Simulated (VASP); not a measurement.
# C (Fd-3m) in VASP: a series of runs, part 2 of 2

VASP 6.6.1. The steps go on from the part before.

## (4) Single point, PBE

File INCAR:

```
  PREC = Accurate
  ENCUT = 600
  EDIFF = 1E-6
  ISMEAR = -1
  SIGMA = 0.05
  LREAL = F
  LASPH = T
  NELM = 120
  ALGO = Normal
  ISIF = 2
  LWAVE = F
  LCHARG = F
  GGA = PE
  NBANDS = 11
  GGA_COMPAT = F
```

File KPOINTS:

```
Automatic mesh
0
Gamma
  11 11 11
```

File POSCAR:

```
C
1.0
    0.0000000000      1.7833400000      1.7833400000
    1.7833400000      0.0000000000      1.7833400000
    1.7833400000      1.7833400000      0.0000000000
C
2
Direct
    0.5000000000      0.5000000000      0.5000000000
    0.7500000000      0.7500000000      0.7500000000
```

Potentials or basis: VASP PAW PBE potentials, release 64 (C).

Started as:

```
$ cat potpaw_PBE.64/C/POTCAR > POTCAR
$ mpirun -np 1 vasp_std > vasp.out
```

OUTCAR:

```text
PREC = Accurate
   ENCUT = 600
   EDIFF = 1E-6
   ISMEAR = -1
   LREAL = F
   LASPH = T
   NELM = 120
   ISIF = 2
   GGA = PE

 ion  position               nearest neighbor table
   1  0.500  0.500  0.500-   2 1.54   2 1.54   2 1.54   2 1.54
   2  0.750  0.750  0.750-   1 1.54   1 1.54   1 1.54   1 1.54

  LATTYP: Found a face centered cubic cell.
 ALAT       =     3.5666800000

  Lattice vectors:

 A1 = (   0.0000000000,   1.7833400000,   1.7833400000)
 A2 = (   1.7833400000,   0.0000000000,   1.7833400000)
 A3 = (   1.7833400000,   1.7833400000,   0.0000000000)

Analysis of symmetry for initial positions (statically):
=====================================================================
 Subroutine PRICEL returns:
 Original cell was already a primitive cell.

 Routine SETGRP: Setting up the symmetry group for a
 face centered cubic supercell.

 Subroutine GETGRP returns: Found 48 space group operations
 (whereof 24 operations were pure point group operations)
 out of a pool of 48 trial point group operations.

The static configuration has the point symmetry T_d .
 The point group associated with its full space group is O_h .

Analysis of symmetry for dynamics (positions and initial velocities):
=====================================================================
 Subroutine PRICEL returns:
 Original cell was already a primitive cell.

 Routine SETGRP: Setting up the symmetry group for a
 face centered cubic supercell.

 Subroutine GETGRP returns: Found 48 space group operations
 (whereof 24 operations were pure point group operations)
 out of a pool of 48 trial point group operations.

The dynamic configuration has the point symmetry T_d .
 The point group associated with its full space group is O_h .

 Subroutine INISYM returns: Found 48 space group operations
 (whereof 24 operations are pure point group operations),
 and found     1 'primitive' translations

[... 120 lines left out ...]
   LHFCALC =     F    Hartree Fock is set to
   AEXX    =    0.0000 exact exchange contribution
   IVDW    =     0    specifies the selected vdW correction
   LEPSILON=     F    determine dielectric tensor
   LRPA    =     F    only Hartree local field effects (RPA)
 non-spin polarized calculation
  energy-cutoff  :      600.00
  volume of cell :       11.34
 maximum number of plane-waves:       388
   NGX =  9   NGY =  9   NGZ =  9

 number of electron       7.9999999 magnetization

 Free energy of the ion-electron system (eV)
  ---------------------------------------------------
  ext. energy  EPLUGINS =         0.00000000
  ---------------------------------------------------
  free energy    TOTEN  =       -18.19006972 eV

  energy without entropy =      -18.19006972  energy(sigma->0) =      -18.19006972

 E-fermi :  10.7815     XC(G=0): -13.2510

 val. band max:        9.7292451048   @ k =   0.0000   0.0000   0.0000
 cond. band min:      13.8581394669   @ k =   0.3636   0.3636   0.0000
 fundamental gap:      4.1288943621
 Fermi energy:        10.7815048628

 k-point     1 :       0.0000    0.0000    0.0000
  band No.  band energies     occupation
      1     -11.7479      2.00000
      2       9.7292      2.00000
      3       9.7292      2.00000
      4       9.7292      2.00000
      5      15.3196      0.00000
      6      15.3196      0.00000
      7      15.3196      0.00000
      8      23.0617      0.00000
      9      29.0249      0.00000
     10      36.2660      0.00000
     11      36.2660      0.00000
[... 309 lines left out ...]
 k-point    24 :      -0.1818    0.1818    0.0000
  band No.  band energies     occupation
      1      -9.3393      2.00000
      2       3.4387      2.00000
      3       4.3683      2.00000
      4       8.0870      2.00000
      5      17.7307      0.00000
      6      18.3815      0.00000
      7      19.5887      0.00000
      8      23.4000      0.00000
      9      29.7486      0.00000
     10      30.8364      0.00000
     11      33.3583      0.00000

 [... further k-points ...]

------------------------ aborting loop because EDIFF is reached ----------------------------------------

  FORCE on cell =-STRESS in cart. coord.  units (eV):
  Direction    XX          YY          ZZ          XY          YZ          ZX
  --------------------------------------------------------------------------------------
  -------------------------------------------------------------------------------------
  Total        0.1273201      0.1273201      0.1273201     -0.0000000     -0.0000000     -0.0000000
  in kB       17.9835356     17.9835356     17.9835356     -0.0000000     -0.0000000     -0.0000000
  external PRESSURE =      17.9835356 kB  Pullay stress =       0.0000000 kB

 VOLUME and BASIS-vectors are now :
 -----------------------------------------------------------------------------
  energy-cutoff  :      600.00
  volume of cell :       11.34
      direct lattice vectors                 reciprocal lattice vectors
     0.000000000  1.783340000  1.783340000    -0.280372784  0.280372784  0.280372784
     1.783340000  0.000000000  1.783340000     0.280372784 -0.280372784  0.280372784
     1.783340000  1.783340000  0.000000000     0.280372784  0.280372784 -0.280372784

 POSITION                                       TOTAL-FORCE (eV/Angst)
 -----------------------------------------------------------------------------------
      1.78334      1.78334      1.78334        -0.000000     -0.000000     -0.000000
      2.67501      2.67501      2.67501         0.000000      0.000000      0.000000
 -----------------------------------------------------------------------------------
    total drift:                                0.000000     -0.000000      0.000000

  FREE ENERGIE OF THE ION-ELECTRON SYSTEM (eV)
  ---------------------------------------------------
  free  energy   TOTEN  =       -18.1900697170 eV

  energy  without entropy=      -18.1900697170  energy(sigma->0) =      -18.19006972
```

It took 6.2 s on 1 thread of Intel Xeon 8481C, shared host; peak memory 0.12 GiB.

Results:

* Free energy: -18.1901 eV
* Pressure: 1.8 GPa
* Band gap on the k mesh: 4.13 eV (least direct gap 5.59 eV)

Caveat: an odd mesh through Γ misses points on the zone boundary, where band edges can lie.
